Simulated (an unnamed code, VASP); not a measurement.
## Two plane-wave programs on TiHSe2

```xyz
4
Lattice="3.4841 0.0000 0.0000 -1.7421 3.0173 0.0000 0.0000 0.0000 20.1285" Properties=species:S:1:pos:R:3 pbc="T T T"
Ti    0.0000    0.0000    5.5642
Se    0.0000    2.0115    7.1285
Se    1.7421    1.0058    4.0000
H     1.7421    1.0058    8.3085
```

Alike in both runs: task single point; functional PBE; dispersion D3(BJ); k mesh 9 × 9 × 1; occupations gaussian, width 0.1 eV; collinear spin.

```csv
,VASP,unnamed code
version,VASP 6.6.1,unnamed code
potentials or method,"VASP PAW PBE potentials, release 64 (Ti_sv, Se, H), cutoff 400 eV","scalar-relativistic, plane waves, PAW"
valence electrons in the cell,25,45
```

|  | VASP | unnamed code | unnamed code less VASP |
| --- | --- | --- | --- |
| gap on the k mesh at the Fermi level (eV) | none | none | - |
| rms of the force components (eV/Å) | 0.362 | 0.358 | -0.0046 |
| net moment per atom (μB) | 0.23 | 0.23 | +0.001 |
| size of the moment on the site where the two differ most (μB) | 0.24 | 0.45 | +0.212 |
| work function, face that differs most (eV) | 5.09 | 5.09 | +0.003 |

Site moments also hang on the region over which each program counts them. Atom by atom the forces differ by 0.010 eV/Å (rms over components). A gap of «none» marks a metal or a gap that the smearing closes. VASP's potentials hold 25 valence electrons a cell and the unnamed code's 45, so a difference there can come from the potentials and not from the codes. The unnamed code's warnings: stability check not made.

Time and hardware:

- unnamed code: 23 s of wall time on 1 thread of an Arm Neoverse V2, started by `dft run input.yaml --threads 1 --pin off --max-ram 3072MiB --backend cpu --events-out ev --progress --plain --runs-dir out`.

Each time is that of a single run on a host shared with other jobs, which can slow it. A time includes anything else that the run computed. The unnamed code was a development build. These times show the scale of the cost.
